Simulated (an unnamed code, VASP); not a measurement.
TiP2O2: VASP beside the unnamed code

```xyz
5
Lattice="3.1579 0.0000 0.0000 -1.5790 2.7348 0.0000 0.0000 0.0000 7.8188" Properties=species:S:1:pos:R:3 pbc="T T T"
Ti    0.0000    0.0000    3.9094
P     0.0000    1.8232    7.2147
P     1.5790    0.9116    0.6041
O     0.0000    0.0000    2.0727
O     0.0000    0.0000    5.7462
```

Alike in both runs: task relaxation of cell and atoms; functional PBE; dispersion D3(BJ); k mesh 12 × 12 × 6; occupations gaussian, width 0.1 eV; no spin polarisation.

```csv
,VASP,unnamed code
version,VASP 6.6.1,unnamed code
potentials or method,"VASP PAW PBE potentials, release 64 (Ti_sv, P, O)","scalar-relativistic, plane waves, PAW"
plane-wave cutoff (eV),600,420
valence electrons in the cell,34,34
```

The unnamed code gave:

```
gap on the k mesh at the Fermi level, each at its own relaxed structure (eV)  : none
relaxed volume (Å³/atom)                                                      : 13.59
relaxed length of the cell vector where the two differ most in proportion (Å) : 3.163
```

Q: Estimate VASP's values.

A: gap on the k mesh at the Fermi level, each at its own relaxed structure (eV): none; relaxed volume (Å³/atom): 13.54; relaxed length of the cell vector where the two differ most in proportion (Å): 3.159.

A gap of «none» marks a metal or a gap that the smearing closes.

How long it took:

- unnamed code: 119 s of wall time on 1 thread of an Intel Xeon at 2.5 GHz (Skylake/Cascade Lake), started by `dft run input.yaml --threads 1 --pin off --max-ram 2560MiB --backend cpu --events-out ev --progress --plain --runs-dir out`.

Each time is that of a single run on a shared host, so it is rough. The unnamed code's time covers its whole relaxation, of 6 steps. The unnamed code was a development build.
